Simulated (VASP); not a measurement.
Input of a VASP 6.6.1 run:

Contents of INCAR:

```
SYSTEM = AlPH
PREC = Accurate
ENCUT = 400
EDIFF = 1E-6
ISMEAR = 0
SIGMA = 0.05
LREAL = .False.
LASPH = .True.
NELM = 200
ALGO = Normal
ISIF = 2
LWAVE = .False.
LCHARG = .True.
ISPIN = 2
MAGMOM = 0 0 1
LORBIT = 11
LDIPOL = .True.
IDIPOL = 3
DIPOL = 0.5 0.5 0.259
GGA = PE
IVDW = 12
LELF = .True.
LVHAR = .True.
LVACPOTAV = .True.
NBANDS = 16
GGA_COMPAT = .False.
NELMDL = -8
```

KPOINTS

```
regular mesh
0
Gamma
  9 9 1
  0 0 0
```

File POSCAR:

```
AlPH
1.0
    3.9263056458      0.0000000000      0.0000000000
   -1.9631528229      3.4002804323      0.0000000000
    0.0000000000      0.0000000000     17.0087508995
Al P H
1 1 1
Direct
    0.3333333333      0.6666666667      0.2356875542
    0.6666666667      0.3333333333      0.2351730602
    1.0000000000      0.0000000000      0.3050636070
```

Potentials or basis: VASP PAW PBE potentials, release 64 (Al, P, H).

The run is started by

```console
$ cat potpaw_PBE.64/Al/POTCAR potpaw_PBE.64/P/POTCAR potpaw_PBE.64/H/POTCAR > POTCAR
$ mpirun -np 1 vasp_std > vasp.out
```

Q: Predict the largest force.

A: 0.333 eV/Å.

Q: Predict the dispersion energy per atom.

A: -0.117 eV.

Forces in eV/Å, atoms in the order of the input:
```
Al   0.000  0.000  0.333
P    0.000  0.000 -0.143
H    0.000  0.000 -0.190
```

Caveat: a moment this small can come from the mesh or the smearing.

Time and hardware: the PBE+D3(BJ) single point behind this (3 atoms in its input) took 2.9 min of wall time on one MPI rank of Intel Xeon 8481C. The host was shared with other jobs, which can slow a run.
